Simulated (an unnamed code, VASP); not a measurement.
This is a calculation of Pb for the unnamed code.

input

```
crystal:
  lattice:
    - [0.0, 3.3687966822, 3.3687966822]
    - [3.3687966822, 0.0, 3.3687966822]
    - [3.3687966822, 3.3687966822, 0.0]
  atoms:
    - { symbol: Pb, position: [0.25, 0.25, 0.25] }
    - { symbol: Pb, position: [0.0, 0.0, 0.0] }
hamiltonian:
  xc: hse06
  pseudopotentials: { kind: paw }
kpoints:
  mp_grid: { grid: [4, 4, 4] }
scf:
  occupations: { method: fermi_dirac, width: 0.05 }
output:
  forces: true
  stress: true
  eigenvalues: true
```

Translate it to VASP 6.6.1. Potentials there: VASP PAW PBE potentials, release 64 (Pb_d).

As run (the cutoff follows the program's own potentials):

POSCAR

```
Pb
1.0
    0.0000000000      3.3687966822      3.3687966822
    3.3687966822      0.0000000000      3.3687966822
    3.3687966822      3.3687966822      0.0000000000
Pb
2
Direct
    0.2500000000      0.2500000000      0.2500000000
    0.0000000000      0.0000000000      0.0000000000
```

INCAR.step1

```
SYSTEM = Pb
PREC = Accurate
ENCUT = 520
EDIFF = 1E-5
ISMEAR = -1
SIGMA = 0.05
LREAL = .False.
LASPH = .True.
NELM = 100
ALGO = Normal
ISIF = 2
LWAVE = .True.
GGA = PE
NBANDS = 21
```

Contents of INCAR.step2:

```
SYSTEM = Pb
PREC = Accurate
ENCUT = 520
EDIFF = 1E-7
ISMEAR = -1
SIGMA = 0.05
LREAL = .False.
LASPH = .True.
NELM = 100
ALGO = Normal
ISIF = 2
LWAVE = .False.
LCHARG = .True.
GGA = PE
LHFCALC = .True.
HFSCREEN = 0.2079
PRECFOCK = Normal
LELF = .True.
LVHAR = .True.
ISTART = 1
NBANDS = 21
```

KPOINTS

```
Automatic mesh
0
Gamma
  4 4 4
  0 0 0
```

Potentials or basis: VASP PAW PBE potentials, release 64 (Pb_d).

Command:

```sh
$ cat potpaw_PBE.64/Pb_d/POTCAR > POTCAR
$ cp INCAR.step1 INCAR
$ mpirun -np 1 vasp_std > vasp.out
$ cp INCAR.step2 INCAR
$ mpirun -np 1 vasp_std > vasp.out
```

Both were run:

|  | VASP | unnamed code | unnamed code less VASP |
| --- | --- | --- | --- |
| gap on the k mesh at the Fermi level (eV) | none | none | - |
| pressure (GPa) | 3.9 | 4.0 | +0.03 |

A gap of «none» marks a metal or a gap that the smearing closes. With one functional, cell and mesh, what is left measures potentials, basis and numerics.

The k mesh is coarse, so the values compare programs but aren't converged. Spin-orbit coupling is off throughout.

How long it took:

- unnamed code: 11 s of wall time on 1 NVIDIA H100 GPU, with 2 threads of an AMD EPYC 7R13 (Zen 3).

Each run was timed once on a shared host, so it is rough. A time includes anything else that the run computed. The unnamed code was a development build. These times show the scale of the cost.
